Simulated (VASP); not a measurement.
Set up this calculation in VASP 6.6.1, as the native input.

* Task: single point
* Functional: LDA
* Potentials or basis: VASP PAW LDA potentials, release 64 (S, Mo_sv)
* Cutoff: 400 eV
* k mesh: 12 × 12 × 1
* Occupations: gaussian, width 0.04 eV
* Spin: no spin polarisation
* Dipole correction: yes
* Further INCAR settings: ALGO = Normal; EDIFF = 1e-06; NBANDS = 20; NELMDL = -8

The structure of MoS2 lies in POSCAR:

```
MoS2
1.0
    3.1229406703      0.0000000000      0.0000000000
   -1.5614703352      2.7045459550      0.0000000000
    0.0000000000      0.0000000000     24.2600000000
S Mo
2 1
Direct
    0.6666666667      0.3333333333      0.3090982855
    0.6666666667      0.3333333333      0.4370565277
    0.3333333333      0.6666666667      0.3730775807
```

These files were run (other wordings do the same):

INCAR

```
ALGO     = Normal         # electronic algorithm
DIPOL    = 0.5 0.5 0.373
EDIFF    = 1E-6           # SCF threshold, eV
ENCUT    = 400            # plane-wave cutoff, eV
GGA      = CA             # functional
GGA_COMPAT= F            
IDIPOL   = 3            
ISIF     = 2              # what is computed and relaxed
ISMEAR   = 0              # smearing method
LASPH    = T              # aspherical terms in the spheres
LCHARG   = T              # write CHGCAR
LDIPOL   = T            
LELF     = T              # ELF
LREAL    = F              # projectors in reciprocal space
LVACPOTAV= T            
LVHAR    = T            
LWAVE    = F              # write WAVECAR
NBANDS   = 20             # bands
NELM     = 120            # most SCF steps
NELMDL   = -8           
PREC     = Accurate       # precision mode
SIGMA    = 0.04           # smearing width, eV
```

KPOINTS

```
k-points
0
Gamma
  12 12 1
```

Potentials or basis: VASP PAW LDA potentials, release 64 (S, Mo_sv).

The run is started by

```bash
$ cat potpaw_LDA.64/S/POTCAR potpaw_LDA.64/Mo_sv/POTCAR > POTCAR
$ mpirun -np 1 vasp_std > vasp.out
```

It gave:

- Largest force: 0.010 eV/Å
- Band gap on the k mesh: 1.86 eV

Wall time 2.1 min on 1 thread of Intel Xeon 8259CL, with other jobs on the host, peak memory 0.22 GiB.
